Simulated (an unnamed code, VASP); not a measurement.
## TiAl: VASP beside the unnamed code

```
CELL_PARAMETERS angstrom
3.19972 0.00000 0.00000
0.00000 3.19972 0.00000
0.00000 0.00000 3.07173
ATOMIC_POSITIONS crystal
Ti 0.00000 0.00000 0.00000
Al 0.50000 0.50000 0.50000
```

Alike in both runs: task single point; functional PBEsol; k mesh 22 × 22 × 22; occupations gaussian, width 0.15 eV; no spin polarisation.

|  | VASP | unnamed code |
| --- | --- | --- |
| version | VASP 6.6.1 | unnamed code |
| potentials or method | VASP PAW PBE potentials, release 64 (Ti_sv, Al) | scalar-relativistic, plane waves, PAW |
| plane-wave cutoff (eV) | 500 | 420 |
| valence electrons in the cell | 15 | 15 |

```csv
,VASP,unnamed code,unnamed code less VASP
gap on the k mesh at the Fermi level (eV),none,none,-
pressure (GPa),0.0,0.1,+0.06
"traceless stress, the component that is largest in VASP (GPa)",-0.89,-0.88,+0.004
```

VASP's potentials were made for PBE, not for PBEsol. A gap of «none» marks a metal or a gap that the smearing closes.

Time and hardware:

|  | VASP | unnamed code |
| --- | --- | --- |
| wall time | not given | 10 s |
| run on | 1 core | 1 thread |
| processor | virtual AMD Turin | AMD EPYC 9R45 (Zen 5) |
| launch command | `mpirun -np 1 vasp_std > vasp.out` | `dft run input.yaml --threads 1 --pin off --max-ram 2560MiB --backend cpu --events-out ev --progress --plain --runs-dir out` |

Each time is that of a single run on a host shared with other jobs, which can slow it. A run may also have computed things that aren't shown. The unnamed code was a development build.
